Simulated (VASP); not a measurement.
# MnS (Fm-3m) in VASP: further runs, part 2 of 2

VASP 6.6.1. The steps go on from the part before.

## (3) Single point, PBE+U, collinear spin, ferromagnetic start

Contents of INCAR:

```
SYSTEM = MnS
PREC     = Accurate       ! precision mode
ENCUT    = 520            ! plane-wave cutoff, eV
EDIFF    = 1E-7           ! SCF threshold, eV
ISMEAR   = -1             ! smearing method
SIGMA    = 0.03           ! smearing width, eV
LREAL    = .False.        ! projectors in reciprocal space
LASPH    = .True.         ! aspherical terms in the spheres
NELM     = 150            ! most SCF steps
ALGO     = Normal         ! electronic algorithm
ISIF     = 2              ! what is computed and relaxed
LWAVE    = .False.        ! write WAVECAR
LCHARG   = .False.        ! write CHGCAR
ISPIN    = 2              ! spin polarisation
MAGMOM   = 0 0 4.5 4.5    ! initial moments
LORBIT   = 11             ! projections on sites
LMAXMIX  = 4              ! l up to which the mixer works
LDAU     = .True.         ! DFT+U
LDAUTYPE = 2            
LDAUL    = -1 2           ! shell
LDAUU    = 0 3.9          ! U, eV
LDAUJ    = 0 0          
LDAUPRINT= 1            
GGA      = PE             ! functional
ISYM     = 0            
NBANDS   = 31             ! bands
```

Contents of KPOINTS:

```
regular mesh
0
Gamma
  4 7 6
  0 0 0
```

Contents of POSCAR:

```
MnS
1.0
   -2.6045000000     -5.2090000000     -2.6045000000
   -2.6045000000      0.0000000000     -2.6045000000
    2.6045000000      0.0000000000     -2.6045000000
S Mn
2 2
Direct
    0.0000000000      0.5000000000      0.5000000000
    0.5000000000      0.5000000000      0.0000000000
    0.0000000000      0.0000000000      0.0000000000
    0.5000000000      0.0000000000      0.5000000000
```

Potentials or basis: VASP PAW PBE potentials, release 64 (S, Mn_pv).

Run with:

```
cat potpaw_PBE.64/S/POTCAR potpaw_PBE.64/Mn_pv/POTCAR > POTCAR
mpirun -np 1 vasp_std > vasp.out
```

OUTCAR:

```text
SYSTEM = MnS
   PREC = Accurate
   ENCUT = 520
   EDIFF = 1E-7
   ISMEAR = -1
   LREAL = .False.
   LASPH = .True.
   NELM = 150
   ISIF = 2
   ISPIN = 2
   LORBIT = 11
   GGA = PE
   ISYM = 0

 ion  position               nearest neighbor table
   1  0.000  0.500  0.500-   3 2.60   3 2.60   3 2.60   4 2.60   3 2.60   4 2.60
   2  0.500  0.500  0.000-   4 2.60   4 2.60   3 2.60   4 2.60   4 2.60   3 2.60
   3  0.000  0.000  0.000-   1 2.60   1 2.60   1 2.60   2 2.60   1 2.60   2 2.60
   4  0.500  0.000  0.500-   2 2.60   2 2.60   1 2.60   2 2.60   2 2.60   1 2.60

IMPORTANT INFORMATION: All symmetrisations will be switched off!
NOSYMM: (Re-)initialisation of all symmetry stuff for point group C_1.

----------------------------------------------------------------------------------------

                                     Primitive cell

  volume of cell :      70.6697

  direct lattice vectors                    reciprocal lattice vectors
    -2.604500000 -5.209000000 -2.604500000     0.000000000 -0.191975427  0.000000000
    -2.604500000  0.000000000 -2.604500000    -0.191975427  0.191975427 -0.191975427
     2.604500000  0.000000000 -2.604500000     0.191975427  0.000000000 -0.191975427

  length of vectors
     6.379696035  3.683319223  3.683319223     0.191975427  0.332511194  0.271494253

  position of ions in fractional coordinates (direct lattice)
     0.000000000  0.500000000  0.500000000
     0.500000000  0.500000000  0.000000000
     0.000000000  0.000000000  0.000000000
     0.500000000  0.000000000  0.500000000

  ion indices of the primitive-cell ions
   primitive index   ion index
                 1           1
                 2           2
                 3           3
                 4           4

----------------------------------------------------------------------------------------

 KPOINTS: regular mesh

Automatic generation of k-mesh.
 Grid dimensions read from file:
 generate k-points for:    4    7    6

[... 197 lines left out ...]
  ---------------------------------------------------
  ext. energy  EPLUGINS =         0.00000000
  ---------------------------------------------------
  free energy    TOTEN  =       -25.93611632 eV

  energy without entropy =      -25.93611495  energy(sigma->0) =      -25.93611564

 E-fermi :   6.7278     XC(G=0): -10.5997

 val. band max:        6.4374378099   @ k =   0.5000   0.0000   0.5000
 cond. band min:       6.9648491285   @ k =   0.0000   0.0000   0.0000
 fundamental gap:      0.5274113186
 Fermi energy:         6.7278338136

 spin component 1

 k-point     1 :       0.0000    0.0000    0.0000
  band No.  band energies     occupation
      1     -44.2747      1.00000
      2     -44.2706      1.00000
      3     -44.2704      1.00000
      4     -44.2675      1.00000
      5     -44.2675      1.00000
      6     -44.2673      1.00000
[... 1625 lines left out ...]
     30      14.8261      0.00000
     31      15.4522      0.00000

 [... further k-points ...]

------------------------ aborting loop because EDIFF is reached ----------------------------------------

  FORCE on cell =-STRESS in cart. coord.  units (eV):
  Direction    XX          YY          ZZ          XY          YZ          ZX
  --------------------------------------------------------------------------------------
  -------------------------------------------------------------------------------------
  Total        1.8714418      1.8537749      1.8714392      0.0001695      0.0001693     -0.0044270
  in kB       42.4281250     42.0275905     42.4280648      0.0038428      0.0038375     -0.1003671
  external PRESSURE =      42.2945934 kB  Pullay stress =       0.0000000 kB

 VOLUME and BASIS-vectors are now :
 -----------------------------------------------------------------------------
  energy-cutoff  :      520.00
  volume of cell :       70.67
      direct lattice vectors                 reciprocal lattice vectors
    -2.604500000 -5.209000000 -2.604500000     0.000000000 -0.191975427  0.000000000
    -2.604500000  0.000000000 -2.604500000    -0.191975427  0.191975427 -0.191975427
     2.604500000  0.000000000 -2.604500000     0.191975427  0.000000000 -0.191975427

 POSITION                                       TOTAL-FORCE (eV/Angst)
 -----------------------------------------------------------------------------------
      0.00000      0.00000     -2.60450         0.000000     -0.000001      0.000000
     -2.60450     -2.60450     -2.60450        -0.000000      0.000001      0.000000
      0.00000      0.00000      0.00000        -0.000000      0.000000      0.000000
      0.00000     -2.60450     -2.60450         0.000000     -0.000000     -0.000000
 -----------------------------------------------------------------------------------
    total drift:                               -0.000000      0.000000     -0.000000

  FREE ENERGIE OF THE ION-ELECTRON SYSTEM (eV)
  ---------------------------------------------------
  free  energy   TOTEN  =       -25.9361163198 eV

  energy  without entropy=      -25.9361149521  energy(sigma->0) =      -25.93611564

 total charge

# of ion       s       p       d       tot
------------------------------------------
    1        1.321   2.465   0.000   3.786
    2        1.321   2.465   0.000   3.786
    3        0.219   6.171   4.892  11.282
    4        0.219   6.171   4.892  11.282
--------------------------------------------------
tot          3.079  17.272   9.785  30.135

 magnetization (x)

# of ion       s       p       d       tot
------------------------------------------
    1        0.021   0.067   0.000   0.088
    2        0.021   0.067   0.000   0.088
    3        0.048   0.038   4.503   4.590
    4        0.048   0.038   4.503   4.590
--------------------------------------------------
tot          0.139   0.210   9.006   9.355
```

OSZICAR:

```text
N       E                     dE             d eps       ncg     rms          rms(c)
DAV:   1     0.394272387392E+03    0.39427E+03   -0.20410E+04 11072   0.131E+03
DAV:   2     0.203208458071E+01   -0.39224E+03   -0.36908E+03 10916   0.387E+02
DAV:   3    -0.246587555208E+02   -0.26691E+02   -0.26167E+02 12528   0.107E+02
DAV:   4    -0.252519794711E+02   -0.59322E+00   -0.59210E+00 12028   0.159E+01
DAV:   5    -0.252623303757E+02   -0.10351E-01   -0.10348E-01 12937   0.233E+00    0.160E+01
DAV:   6    -0.251282238789E+02    0.13411E+00   -0.10784E+01 11694   0.329E+01    0.160E+01
DAV:   7    -0.258701711556E+02   -0.74195E+00   -0.17905E+00 11801   0.889E+00    0.953E+00
DAV:   8    -0.258905475240E+02   -0.20376E-01   -0.18321E-01 12191   0.345E+00    0.535E+00
DAV:   9    -0.259283311156E+02   -0.37784E-01   -0.32721E-02 11875   0.184E+00    0.755E-01
DAV:  10    -0.259358651132E+02   -0.75340E-02   -0.79247E-03 12899   0.100E+00    0.313E-01
DAV:  11    -0.259359815451E+02   -0.11643E-03   -0.83475E-04 12128   0.187E-01    0.167E-01
DAV:  12    -0.259360773855E+02   -0.95840E-04   -0.12772E-04 12068   0.973E-02    0.100E-01
DAV:  13    -0.259361156254E+02   -0.38240E-04   -0.64964E-05 11869   0.495E-02    0.456E-02
DAV:  14    -0.259361161134E+02   -0.48799E-06   -0.93724E-06 12603   0.196E-02    0.160E-02
DAV:  15    -0.259361156161E+02    0.49733E-06   -0.18790E-06 12440   0.691E-03    0.495E-03
DAV:  16    -0.259361162530E+02   -0.63693E-06   -0.12846E-07 10244   0.380E-03    0.151E-03
DAV:  17    -0.259361163198E+02   -0.66801E-07   -0.38640E-08  7117   0.145E-03
   1 F= -.25936116E+02 E0= -.25936116E+02  d E =-.136778E-05  mag=    10.0000
```

It took 2.8 min on 1 thread of AMD EPYC 9R45 (Zen 5), shared host; peak memory 0.37 GiB.

Results:

| Quantity | Value |
| --- | --- |
| Free energy | -25.9361 eV |
| Pressure | 4.2 GPa |
| Band gap on the k mesh | 0.53 eV |
| Net moment | 10.00 μB per cell |
| Site moments | S +0.09; Mn +4.59 μB |
| Valence electrons inside the program's atomic spheres | S 3.79; Mn 11.28 |

Levels at points of the mesh, in eV from the valence-band top:
Spin up:
| k point | band 22 | band 23 | band 24 | band 25 | band 26 | band 27 |
| --- | --- | --- | --- | --- | --- | --- |
| (0.00, 0.00, 0.00) | -1.45 | -1.45 | -1.45 | 1.03 | 2.00 | 5.26 |
| (0.50, 0.00, 0.00) | -2.05 | -2.05 | -2.05 | 3.82 | 3.82 | 6.19 |
| (0.00, 0.00, 0.50) | -2.73 | -0.19 | -0.19 | 4.42 | 4.42 | 6.46 |
| (0.50, 0.00, 0.50) | 0.00 | 0.00 | 0.00 | 3.08 | 3.08 | 5.62 |
Spin down:
| k point | band 10 | band 11 | band 12 | band 13 | band 14 | band 15 | band 16 | band 17 | band 18 | band 19 |
| --- | --- | --- | --- | --- | --- | --- | --- | --- | --- | --- |
| (0.00, 0.00, 0.00) | -2.81 | -2.81 | -1.26 | -1.26 | -1.26 | 0.53 | 2.03 | 2.03 | 2.03 | 2.03 |
| (0.50, 0.00, 0.00) | -4.02 | -2.24 | -2.24 | -2.24 | -2.24 | 1.21 | 1.21 | 2.29 | 2.29 | 2.90 |
| (0.00, 0.00, 0.50) | -4.96 | -3.59 | -3.59 | -2.61 | -2.61 | 2.74 | 2.74 | 2.93 | 2.93 | 3.15 |
| (0.50, 0.00, 0.50) | -5.99 | -2.65 | -2.65 | -2.65 | -2.65 | 3.30 | 3.30 | 3.30 | 3.30 | 3.39 |

Eigenvalues of the final occupation matrices:
| site | spin | trace | eigenvalues |
| --- | --- | --- | --- |
| site 3 d | 1 | 4.71 | 0.93 0.93 0.93 0.96 0.96 |
| site 3 d | 2 | 0.20 | 0.01 0.01 0.01 0.08 0.08 |
| site 4 d | 1 | 4.71 | 0.93 0.93 0.93 0.96 0.96 |
| site 4 d | 2 | 0.20 | 0.01 0.01 0.01 0.08 0.08 |

Caveat: the cell stands under pressure; the run started ferromagnetic, and an antiferromagnetic order may lie lower in energy.

## (4) Single point, PBE+U, collinear spin

Contents of INCAR:

```
PREC = Accurate
ENCUT = 520
EDIFF = 1E-7
ISMEAR = -1
SIGMA = 0.03
LREAL = F
LASPH = T
NELM = 150
ALGO = Normal
ISIF = 2
LWAVE = F
LCHARG = T
ISPIN = 2
MAGMOM = 0 0 4.5 0
LORBIT = 11
LMAXMIX = 4
LDAU = T
LDAUTYPE = 2
LDAUL = -1 2
LDAUU = 0 3.9
LDAUJ = 0 0
LDAUPRINT = 1
GGA = PE
LELF = T
LVHAR = T
ISYM = 0
NBANDS = 31
```

Contents of KPOINTS:

```
regular mesh
0
Gamma
  4 7 6
```

POSCAR is that of step 3.

Potentials or basis: VASP PAW PBE potentials, release 64 (S, Mn_pv).

Run with:

```
cat potpaw_PBE.64/S/POTCAR potpaw_PBE.64/Mn_pv/POTCAR > POTCAR
mpirun -np 1 vasp_std > vasp.out
```

OUTCAR:

```text
PREC = Accurate
   ENCUT = 520
   EDIFF = 1E-7
   ISMEAR = -1
   LREAL = F
   LASPH = T
   NELM = 150
   ISIF = 2
   ISPIN = 2
   LORBIT = 11
   GGA = PE
   ISYM = 0

 ion  position               nearest neighbor table
   1  0.000  0.500  0.500-   3 2.60   3 2.60   3 2.60   4 2.60   3 2.60   4 2.60
   2  0.500  0.500  0.000-   4 2.60   4 2.60   3 2.60   4 2.60   4 2.60   3 2.60
   3  0.000  0.000  0.000-   1 2.60   1 2.60   1 2.60   2 2.60   1 2.60   2 2.60
   4  0.500  0.000  0.500-   2 2.60   2 2.60   1 2.60   2 2.60   2 2.60   1 2.60

IMPORTANT INFORMATION: All symmetrisations will be switched off!
NOSYMM: (Re-)initialisation of all symmetry stuff for point group C_1.
[... 1901 lines left out ...]
    -2.604500000  0.000000000 -2.604500000    -0.191975427  0.191975427 -0.191975427
     2.604500000  0.000000000 -2.604500000     0.191975427  0.000000000 -0.191975427

 POSITION                                       TOTAL-FORCE (eV/Angst)
 -----------------------------------------------------------------------------------
      0.00000      0.00000     -2.60450         0.000000     -0.000000      0.000000
     -2.60450     -2.60450     -2.60450         0.000000      0.000000      0.000000
      0.00000      0.00000      0.00000         0.000000     -0.000000      0.000000
      0.00000     -2.60450     -2.60450        -0.000000      0.000000     -0.000000
 -----------------------------------------------------------------------------------
    total drift:                               -0.000000      0.000000     -0.000000

  FREE ENERGIE OF THE ION-ELECTRON SYSTEM (eV)
  ---------------------------------------------------
  free  energy   TOTEN  =       -23.1734769946 eV

  energy  without entropy=      -23.1733735783  energy(sigma->0) =      -23.17342529

 total charge

# of ion       s       p       d       tot
------------------------------------------
    1        1.317   2.446   0.000   3.763
    2        1.317   2.435   0.000   3.752
    3        0.220   6.169   4.892  11.281
    4        0.201   6.148   5.010  11.359
--------------------------------------------------
tot          3.056  17.197   9.902  30.155

 magnetization (x)

# of ion       s       p       d       tot
------------------------------------------
    1        0.014   0.052   0.000   0.066
    2        0.012   0.045   0.000   0.057
    3        0.044   0.037   4.498   4.579
    4       -0.002  -0.002  -0.966  -0.970
--------------------------------------------------
tot          0.068   0.131   3.532   3.732
```

stdout:

```text
POSCAR found type information on POSCAR S Mn
 POSCAR found :  2 types and       4 ions
 scaLAPACK will be used
 LDA part: xc-table for (Slater+PW92), standard interpolation
 -----------------------------------------------------------------------------
|                                                                             |
|           W    W    AA    RRRRR   N    N  II  N    N   GGGG   !!!           |
|           W    W   A  A   R    R  NN   N  II  NN   N  G    G  !!!           |
|           W    W  A    A  R    R  N N  N  II  N N  N  G       !!!           |
|           W WW W  AAAAAA  RRRRR   N  N N  II  N  N N  G  GGG   !            |
|           WW  WW  A    A  R   R   N   NN  II  N   NN  G    G                |
|           W    W  A    A  R    R  N    N  II  N    N   GGGG   !!!           |
|                                                                             |
|     Your reciprocal lattice and k-lattice belong to different lattice       |
|     classes:                                                                |
|                                                                             |
|        The reciprocal lattice is simple tetragonal,                         |
|        whereas your k-lattice is simple monoclinic.                         |
|                                                                             |
|     Results are often still useful ...                                      |
|                                                                             |
 -----------------------------------------------------------------------------

 POSCAR, INCAR and KPOINTS ok, starting setup
 FFT: planning ... GRIDC
 FFT: planning ... GRID_SOFT
 FFT: planning ... GRID
 WAVECAR not read
 entering main loop
```

Run time: 13 min. Hardware: 1 thread of AMD EPYC 9R45 (Zen 5), shared host; peak memory 0.37 GiB.

What came out:

| Item | Value |
| --- | --- |
| Free energy | -23.1735 eV |
| Pressure | -2.1 GPa |
| Band gap on the k mesh | 0.19 eV |
| Net moment | 4.00 μB per cell |
| Site moments | S +0.07, +0.06; Mn +4.58, -0.97 μB |
| Valence electrons inside the program's atomic spheres | S 3.76, 3.75; Mn 11.28, 11.36 |

Stress tensor (GPa, compression positive):
```
-0.97 -0.15  0.05
-0.15 -4.42 -0.15
 0.05 -0.15 -0.96
```

Eigenvalues of the final occupation matrices:
```
    site  spin  trace               eigenvalues
site 3 d     1   4.71  0.93 0.93 0.93 0.95 0.95
site 3 d     2   0.20  0.01 0.02 0.02 0.08 0.08
site 4 d     1   2.03  0.02 0.07 0.12 0.90 0.93
site 4 d     2   3.00  0.10 0.15 0.90 0.92 0.92
```

## (5) Summary

```csv
spin,cutoff (eV),gap on the mesh (eV),pressure (GPa),moment (μB)
"collinear, antiferromagnetic start",500,1.18,3.5,0.00
"collinear, ferromagnetic start",520,0.53,4.2,10.00
collinear,520,0.19,-2.1,4.00
```

Alike in all rows: task single point; level PBE+U; potentials or basis VASP PAW PBE potentials, release 64 (S, Mn_pv); Mn d U = 3.9 eV; cell as given; k mesh 4 × 7 × 6; smearing fermi-dirac 0.03 eV.

Caveats: the cell stands under pressure (at least some runs); the antiferromagnetic order is the one typed at the start, and another may lie lower (at least some runs); the run started ferromagnetic, and an antiferromagnetic order may lie lower in energy (at least some runs).

Total energies depend on the potentials used, so only differences within one code and one set of settings carry meaning.
